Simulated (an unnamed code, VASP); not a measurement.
# Two plane-wave programs on GdO4

```
Gd O
1.0
    -2.66950    2.66950    2.66950
     2.66950   -2.66950    2.66950
     2.66950    2.66950   -2.66950
Gd O
1 4
Cartesian
  0.0000 0.0000 0.0000
  1.3347 1.3347 1.3347
  -1.3347 1.3347 1.3347
  1.3347 1.3347 -1.3347
  1.3347 -1.3347 1.3347
```

Change from the starting cell: species swapped into the GeF4 type (I-43m, No. 217).

Alike in both runs: functional PBE; k mesh 10 × 10 × 10; occupations gaussian, width 0.1 eV; collinear spin.

The unnamed code relaxed the structure, and its values are those at the end. VASP's run is a single point on that final structure, the one shown.

|  | VASP | unnamed code |
| --- | --- | --- |
| version | VASP 6.6.1 | unnamed code |
| potentials or method | VASP PAW PBE potentials, release 64 (Gd, O) | scalar-relativistic, plane waves, PAW |
| plane-wave cutoff (eV) | 520 | 420 |
| valence electrons in the cell | 42 | 42 |

|  | VASP | unnamed code | unnamed code less VASP |
| --- | --- | --- | --- |
| gap on the k mesh at the Fermi level (eV) | none | none | - |
| pressure (GPa) | 0.3 | 0.0 | -0.30 |
| net moment per atom (μB) | 0.40 | 0.40 | 0.000 |
| size of the moment on the site where the two differ most (μB) | 1.02 | 1.16 | +0.134 |

Site moments also hang on the region over which each program counts them. A gap of «none» marks a metal or a gap that the smearing closes. With one functional, cell and mesh, what is left measures potentials, basis and numerics. The unnamed code's warnings: seeded moment not kept.

Neither program's run includes spin-orbit coupling.

Time and hardware:

|  | unnamed code | VASP |
| --- | --- | --- |
| wall time | 145 s | not given |
| run on | 1 thread | 1 core |
| processor | Arm Neoverse V1 | Intel Xeon Platinum 8375C (Ice Lake) |
| launch command | `dft run input.yaml --threads 1 --pin off --max-ram 2560MiB --backend cpu --events-out ev --progress --plain --runs-dir out` | `mpirun -np 1 vasp_std > vasp.out` |

Each run was timed once on a shared host, so it is rough. The unnamed code's time covers its whole relaxation, of 6 steps. The unnamed code was a development build.
